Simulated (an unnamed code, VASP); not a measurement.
# MoS2 in VASP and in the unnamed code

```
Mo S
1.0
     3.14936    0.00000    0.00000
    -1.57468    2.72742    0.00000
     0.00000    0.00000   12.09177
Mo S
2 4
Direct
  0.33333 0.66667 0.25000
  0.66667 0.33333 0.75000
  0.32001 0.64001 0.61884
  0.65334 0.30668 0.11884
  0.34666 0.69332 0.88116
  0.67999 0.35999 0.38116
```

Change from the starting cell: mode 10 frozen in at -0.073 Å and mode 16 at -0.020 Å (largest displacements).

Alike in both runs: task single point; functional PBE; dispersion D3(BJ); k mesh 12 × 12 × 4; occupations gaussian, width 0.05 eV; no spin polarisation.

|  | VASP | unnamed code |
| --- | --- | --- |
| version | VASP 6.6.1 | unnamed code |
| potentials or method | VASP PAW PBE potentials, release 64 (Mo_sv, S) | scalar-relativistic, plane waves, PAW |
| plane-wave cutoff (eV) | 520 | 420 |
| valence electrons in the cell | 52 | 52 |

|  | VASP | unnamed code | unnamed code less VASP |
| --- | --- | --- | --- |
| gap on the k mesh at the Fermi level (eV) | 0.77 | 0.75 | -0.015 |
| least direct gap on the mesh (eV) | 1.71 | 1.71 | -0.004 |
| pressure (GPa) | -1.8 | -1.6 | +0.15 |
| traceless stress, the component that is largest in VASP (GPa) | -6.01 | -6.03 | -0.019 |
| rms of the force components (eV/Å) | 0.351 | 0.349 | -0.0021 |

Atom by atom the forces differ by 0.006 eV/Å (rms over components).

Time and hardware:

|  | VASP | unnamed code |
| --- | --- | --- |
| wall time | not given | 32 s |
| run on | 1 core | 2 threads |
| processor | Intel Xeon 8259CL | Arm Neoverse N1 |
| launch command | `mpirun -np 1 vasp_std > vasp.out` | `dft run input.yaml --threads 2 --pin off --max-ram 4096MiB --backend cpu --events-out ev --progress --plain --runs-dir out` |

Each run was timed once on a shared host, so it is rough. A time includes anything else that the run computed. The unnamed code was a development build.
